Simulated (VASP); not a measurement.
Wanted: the native input for a VASP 6.6.1 run.

```yaml
Task: single point
Functional: PBE
Potentials_or_basis: VASP PAW PBE potentials, release 64 (Rh_pv, O)
Cutoff: 520 eV
k_mesh: 12 × 12 × 12
Occupations: fermi-dirac, width 0.0612256 eV
Spin: no spin polarisation
Dipole_correction: no
Further_INCAR_settings: ALGO = Normal; EDIFF = 1e-07; NBANDS = 25
```

The structure of Rh2O (antifluorite type) lies in POSCAR:

```
Rh2O
1.0
    0.0000000000      2.7238056655      2.7238056655
    2.7238056655      0.0000000000      2.7238056655
    2.7238056655      2.7238056655      0.0000000000
Rh O
2 1
Direct
    0.2500000000      0.2500000000      0.2500000000
    0.7500000000      0.7500000000      0.7500000000
    0.0000000000      0.0000000000      0.0000000000
```

One way to write it, as run:

INCAR

```
PREC = Accurate ; ENCUT = 520
EDIFF = 1E-7 ; ISMEAR = -1
SIGMA = 0.06122561905347299 ; LREAL = False
LASPH = True ; NELM = 80
ALGO = Normal ; ISIF = 2
LWAVE = False ; LCHARG = False
GGA = PE ; NBANDS = 25
```

KPOINTS

```
Automatic mesh
0
Gamma
  12 12 12
```

Potentials or basis: VASP PAW PBE potentials, release 64 (Rh_pv, O).

Run with:

```bash
$ cat potpaw_PBE.64/Rh_pv/POTCAR potpaw_PBE.64/O/POTCAR > POTCAR
$ mpirun -np 1 vasp_std > vasp.out
```

It gave:

```yaml
Pressure: -6.5 GPa
Band_gap_on_the_k_mesh: zero (bands 18 and 19 overlap by 0.51 eV)
```

Caveat: the cell stands under tension.

It took 100 s on 1 thread of AMD EPYC 9755 128-Core Processor, with other jobs on the host, peak memory 0.18 GiB.
